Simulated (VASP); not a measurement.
# TePb in VASP: further runs, part 2 of 2

VASP 6.6.1.

## (4) Single point, PBE

File INCAR:

```
ALGO = Normal
EDIFF = 1E-6
ENCUT = 500
GGA = PE
GGA_COMPAT = F
ISIF = 2
ISMEAR = 0
LASPH = T
LCHARG = T
LELF = T
LREAL = F
LVHAR = T
LWAVE = F
NBANDS = 28
NELM = 120
PREC = Accurate
SIGMA = 0.02
```

File KPOINTS:

```
k-points
0
Gamma
  6 6 4
```

File POSCAR:

```
TePb
1.0
    4.6456710126      0.0000000000      0.0000000000
    0.0000000000      4.6456710126      0.0000000000
    0.0000000000      0.0000000000      6.5699709102
Pb Te
2 2
Direct
    0.0000000000      0.0000000000      0.0000000000
    0.5000000000      0.5000000000      0.5000000000
    0.5000000000      0.5000000000      0.0000000000
    0.0000000000      0.0000000000      0.5000000000
```

Potentials or basis: VASP PAW PBE potentials, release 64 (Pb_d, Te).

Started as:

```bash
$ cat potpaw_PBE.64/Pb_d/POTCAR potpaw_PBE.64/Te/POTCAR > POTCAR
$ mpirun -np 1 vasp_std > vasp.out
```

OUTCAR:

```text
EDIFF = 1E-6
   ENCUT = 500
   GGA = PE
   ISIF = 2
   ISMEAR = 0
   LASPH = T
   LREAL = F
   NELM = 120
   PREC = Accurate

 ion  position               nearest neighbor table
   1  0.000  0.000  0.000-   4 3.28   4 3.28   3 3.28   3 3.28   3 3.28   3 3.28
   2  0.500  0.500  0.500-   3 3.28   3 3.28   4 3.28   4 3.28   4 3.28   4 3.28
   3  0.500  0.500  0.000-   2 3.28   2 3.28   1 3.28   1 3.28   1 3.28   1 3.28
   4  0.000  0.000  0.500-   1 3.28   1 3.28   2 3.28   2 3.28   2 3.28   2 3.28

  LATTYP: Found a simple tetragonal cell.
 ALAT       =     4.6456710126
 C/A-ratio  =     1.4142135533

  Lattice vectors:

 A1 = (   4.6456710126,   0.0000000000,   0.0000000000)
 A2 = (   0.0000000000,   4.6456710126,   0.0000000000)
 A3 = (   0.0000000000,   0.0000000000,   6.5699709102)

Analysis of symmetry for initial positions (statically):
=====================================================================
 Subroutine PRICEL returns following result:

  LATTYP: Found a face centered cubic cell.
 ALAT       =     6.5699709313

  Lattice vectors:

 A1 = (  -2.3228355063,  -2.3228355063,  -3.2849854551)
 A2 = (   2.3228355063,  -2.3228355063,  -3.2849854551)
 A3 = (   0.0000000000,  -4.6456710126,   0.0000000000)

   2 primitive cells build up your supercell.

 Routine SETGRP: Setting up the symmetry group for a
 simple tetragonal supercell.

 Subroutine GETGRP returns: Found 16 space group operations
 (whereof 16 operations were pure point group operations)
 out of a pool of 16 trial point group operations.

The static configuration has the point symmetry D_4h.

Analysis of symmetry for dynamics (positions and initial velocities):
=====================================================================
 Subroutine PRICEL returns following result:

[... 134 lines left out ...]
   EFERMI_NEDOS =   21; number of points for ismear=-14 and -15
   IALGO  =     38    algorithm
   IMIX   =      4    mixing-type and parameters
     AMIX     =   0.40;   BMIX     =  1.00
     AMIX_MAG =   1.60;   BMIX_MAG =  1.00
  volume/ion in A,a.u.               =      35.45       239.22
  Fermi-wavevector in a.u.,A,eV,Ry     =   1.073680  2.028960 15.684632  1.152788
  Thomas-Fermi vector in A             =   2.209486
   LORBIT       =      0    0 simple, 1 ext, 2 COOP (PROOUT), +10 PAW based schemes
   GGA     = PE    functional components
   LHFCALC =     F    Hartree Fock is set to
   AEXX    =    0.0000 exact exchange contribution
   IVDW    =     0    specifies the selected vdW correction
   LEPSILON=     F    determine dielectric tensor
   LRPA    =     F    only Hartree local field effects (RPA)
 non-spin polarized calculation
 Gauss-broadening in eV      SIGMA  =   0.02
  energy-cutoff  :      500.00
  volume of cell :      141.79
 maximum number of plane-waves:      3624
 NGX is ok and might be reduce to    36

 number of electron      39.9999988 magnetization

 Free energy of the ion-electron system (eV)
  ---------------------------------------------------
  ext. energy  EPLUGINS =         0.00000000
  ---------------------------------------------------
  free energy    TOTEN  =       -15.04162345 eV

  energy without entropy =      -15.04162345  energy(sigma->0) =      -15.04162345

 E-fermi :   5.1418     XC(G=0):  -9.0784

 val. band max:        4.9903288910   @ k =   0.5000   0.0000   0.5000
 cond. band min:       5.8237356931   @ k =   0.5000   0.0000   0.5000
 fundamental gap:      0.8334068021
 Fermi energy:         5.1418269041

 k-point     1 :       0.0000    0.0000    0.0000
  band No.  band energies     occupation
      1     -11.6977      2.00000
      2     -11.6514      2.00000
      3     -11.6506      2.00000
      4     -11.6492      2.00000
      5     -11.6447      2.00000
      6     -11.6447      2.00000
[... 733 lines left out ...]
     27      13.3317      0.00000
     28      13.3317      0.00000

 [... further k-points ...]

------------------------ aborting loop because EDIFF is reached ----------------------------------------

  FORCE on cell =-STRESS in cart. coord.  units (eV):
  Direction    XX          YY          ZZ          XY          YZ          ZX
  --------------------------------------------------------------------------------------
  -------------------------------------------------------------------------------------
  Total       -0.1785356     -0.1785356      0.0753657      0.0000000     -0.0000000      0.0000000
  in kB       -2.0173214     -2.0173214      0.8515770      0.0000000     -0.0000000      0.0000000
  external PRESSURE =      -1.0610219 kB  Pullay stress =       0.0000000 kB

 VOLUME and BASIS-vectors are now :
 -----------------------------------------------------------------------------
  energy-cutoff  :      500.00
  volume of cell :      141.79
      direct lattice vectors                 reciprocal lattice vectors
     4.645671013  0.000000000  0.000000000     0.215254158  0.000000000  0.000000000
     0.000000000  4.645671013  0.000000000     0.000000000  0.215254158  0.000000000
     0.000000000  0.000000000  6.569970910     0.000000000  0.000000000  0.152207675

 POSITION                                       TOTAL-FORCE (eV/Angst)
 -----------------------------------------------------------------------------------
      0.00000      0.00000      0.00000         0.000000     -0.000000     -0.000000
      2.32284      2.32284      3.28499        -0.000000      0.000000      0.000000
      2.32284      2.32284      0.00000         0.000000     -0.000000     -0.000000
      0.00000      0.00000      3.28499         0.000000     -0.000000     -0.000000
 -----------------------------------------------------------------------------------
    total drift:                                0.000000      0.000000      0.000000

  FREE ENERGIE OF THE ION-ELECTRON SYSTEM (eV)
  ---------------------------------------------------
  free  energy   TOTEN  =       -15.0416234494 eV

  energy  without entropy=      -15.0416234494  energy(sigma->0) =      -15.04162345
```

Wall time 90 s (1 thread of Intel Xeon 8481C, shared host); peak memory 0.29 GiB.

Results:

- Free energy: -15.0416 eV
- Pressure: -0.1 GPa
- Band gap on the k mesh: 0.83 eV

Levels at points of the mesh, in eV from the valence-band top:
| k point | band 17 | band 18 | band 19 | band 20 | band 21 | band 22 | band 23 | band 24 |
| --- | --- | --- | --- | --- | --- | --- | --- | --- |
| (0.00, 0.00, 0.00) | -2.51 | -1.16 | -1.15 | -1.15 | 3.51 | 4.03 | 4.03 | 4.03 |
| (0.50, 0.00, 0.00) | -0.90 | -0.90 | -0.53 | -0.53 | 1.69 | 1.69 | 1.86 | 1.86 |
| (0.50, 0.50, 0.00) | -2.51 | -2.51 | -2.51 | -2.51 | 3.51 | 3.51 | 5.30 | 5.30 |
| (0.00, 0.00, 0.50) | -1.91 | -1.91 | -1.23 | -1.23 | 2.55 | 2.55 | 4.26 | 4.26 |
| (0.50, 0.00, 0.50) | -0.73 | -0.73 | 0.00 | 0.00 | 0.83 | 0.83 | 1.40 | 1.40 |
| (0.50, 0.50, 0.50) | -3.43 | -3.43 | -0.28 | -0.28 | 1.73 | 1.73 | 5.20 | 5.20 |

Caveat: spin-orbit coupling is left out, which moves the levels of the heavy elements. A k mesh can miss the band edges.

## (5) Overview

| cell | k mesh | smearing | gap on the mesh (eV) | pressure (GPa) |
| --- | --- | --- | --- | --- |
| a = 4.646, b = 4.646, c = 6.570 Å, 4 atoms | 4 × 4 × 4 | gaussian 0.1 eV | 0.83 | -0.1 |
| a = 4.646, b = 4.646, c = 6.583 Å, 4 atoms | 6 × 6 × 4 | gaussian 0.02 eV | 0.84 | -0.2 |
| a = 4.646, b = 4.646, c = 6.570 Å, 4 atoms | 6 × 6 × 4 | gaussian 0.02 eV | 0.83 | -0.1 |

Alike in all rows: task single point; level PBE; potentials or basis VASP PAW PBE potentials, release 64 (Pb_d, Te); no spin polarisation; cutoff (eV) 500.

Caveats: spin-orbit coupling is left out, which moves the levels of the heavy elements.

Total energies depend on the potentials used, so only differences within one code and one set of settings carry meaning.
